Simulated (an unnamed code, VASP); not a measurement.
# MoS2 in VASP and in the unnamed code

```xyz
6
Lattice="3.0234 0.0000 0.0000 -1.5117 2.6183 0.0000 0.0000 0.0000 11.2249" Properties=species:S:1:pos:R:3 pbc="T T T"
Mo    1.5117    0.8728    2.8078
Mo    0.0000    1.7456    8.4171
S     0.0000    1.7456    4.2610
S     1.5117    0.8728    9.8702
S     0.0000    1.7456    1.3547
S     1.5117    0.8728    6.9639
```

Alike in both runs: task single point; functional PBE; dispersion D3(BJ); k mesh 12 × 12 × 4; occupations gaussian, width 0.05 eV; no spin polarisation.

```csv
,VASP,unnamed code
version,VASP 6.6.1,unnamed code
potentials or method,"VASP PAW PBE potentials, release 64 (Mo_sv, S)","scalar-relativistic, plane waves, PAW"
plane-wave cutoff (eV),520,420
valence electrons in the cell,52,52
```

The unnamed code gave:

```
gap on the k mesh at the Fermi level (eV) : 0.39
least direct gap on the mesh (eV)         : 1.83
rms of the force components (eV/Å)        : 1.707
```

Estimate VASP's values.

gap on the k mesh at the Fermi level (eV): 0.42; least direct gap on the mesh (eV): 1.85; rms of the force components (eV/Å): 1.688.

Atom by atom the forces differ by 0.019 eV/Å (rms over components).

Cost of the runs:

- unnamed code: 3.4 s of wall time on 4 threads of an Arm Neoverse V1, started by `dft run input.yaml --threads 4 --pin off --max-ram 8192MiB --backend cpu --events-out ev --progress --plain --runs-dir out`.

Each run was timed once on a host shared with other jobs, which can slow it. A run may also have computed things that aren't shown. The unnamed code was a development build.
